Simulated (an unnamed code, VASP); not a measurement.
# HfTeSe5 in VASP and in the unnamed code

```
Hf Te Se
1.0
     4.69989    0.00000    0.00000
     0.00000    4.69989    0.00000
     0.00000    0.00000    7.45875
Hf Te Se
1 1 5
Direct
  0.50000 0.50000 0.00000
  0.00000 0.00000 0.50000
  0.00000 0.50000 0.24034
  0.00000 0.50000 0.75966
  0.50000 0.00000 0.24034
  0.50000 0.00000 0.75966
  0.00000 0.00000 0.00000
```

Change from the starting cell: species swapped into the ZnAsPt5 type (P4/mmm, No. 123).

Alike in both runs: functional PBE; k mesh 3 × 3 × 2; occupations gaussian, width 0.15 eV; no spin polarisation.

The unnamed code relaxed the structure, and its values are those at the end. VASP's run is a single point on that final structure, the one shown.

|  | VASP | unnamed code |
| --- | --- | --- |
| version | VASP 6.6.1 | unnamed code |
| potentials or method | VASP PAW PBE potentials, release 64 (Hf_pv, Te, Se) | scalar-relativistic, plane waves, PAW |
| plane-wave cutoff (eV) | 500 | 420 |
| valence electrons in the cell | 46 | 122 |

The unnamed code gave:

```
gap on the k mesh at the Fermi level (eV) : none
pressure (GPa)                            : 0.3
rms of the force components (eV/Å)        : 0.027
```

**Question.** Estimate VASP's values.

**Answer.** gap on the k mesh at the Fermi level (eV): none; pressure (GPa): 0.2; rms of the force components (eV/Å): 0.036.

A gap of «none» marks a metal or a gap that the smearing closes. VASP's potentials hold 46 valence electrons a cell and the unnamed code's 122, so a difference there can come from the potentials and not from the codes.

The k mesh is coarse, so the values compare programs but aren't converged. Neither program's run includes spin-orbit coupling.

Time and hardware:

|  | VASP | unnamed code |
| --- | --- | --- |
| wall time | not given | 44 s |
| run on | 1 core | 1 thread |
| processor | Intel Xeon Platinum 8259CL (Skylake/Cascade Lake) | Intel Xeon Platinum 8259CL (Skylake/Cascade Lake) |
| launch command | `mpirun -np 1 vasp_std > vasp.out` | `dft run input.yaml --threads 1 --pin off --max-ram 2560MiB --backend cpu --events-out ev --progress --plain --runs-dir out` |

Each time is that of a single run on a shared host, so it is rough. The unnamed code's time covers its whole relaxation, of 7 steps. The unnamed code was a development build. These times show the scale of the cost.
